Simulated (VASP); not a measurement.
## SiRu: single point with PBE

Crystal: SiRu.

```
CELL_PARAMETERS angstrom
2.91612 0.00000 0.00000
0.00000 2.91612 0.00000
0.00000 0.00000 2.91612
ATOMIC_POSITIONS crystal
Ru 0.00000 0.00000 0.00000
Si 0.50000 0.50000 0.50000
```

| Property | Result |
| --- | --- |
| Program | VASP 6.6.1 |
| Task | single point |
| Functional | PBE |
| Potentials or basis | VASP PAW PBE potentials, release 64 (Ru_pv, Si) |
| Cutoff | 500 eV |
| k mesh | 5 × 5 × 5 |
| Occupations | fermi-dirac, width 0.03 eV |
| Spin | no spin polarisation |
| Dipole correction | no |
| Further INCAR settings | ALGO = Normal; EDIFF = 1e-06; NBANDS = 16 |

```yaml
Pressure: 5.3 GPa
Band_gap_on_the_k_mesh: 0.64 eV, direct
```

Levels at points of the mesh, in eV from the valence-band top:
```csv
k point,band 6,band 7,band 8,band 9,band 10,band 11,band 12,band 13
"(0.00, 0.00, 0.00)",-4.59,-0.34,-0.34,-0.34,3.13,3.13,3.13,9.93
```

Run time: 5.7 s on 1 thread of AMD EPYC 9R45 (Zen 5) (shared host), peak memory 0.1 GiB.

Caveat: the k points lie up to 0.43 Å⁻¹ apart. A k mesh can miss the band edges.
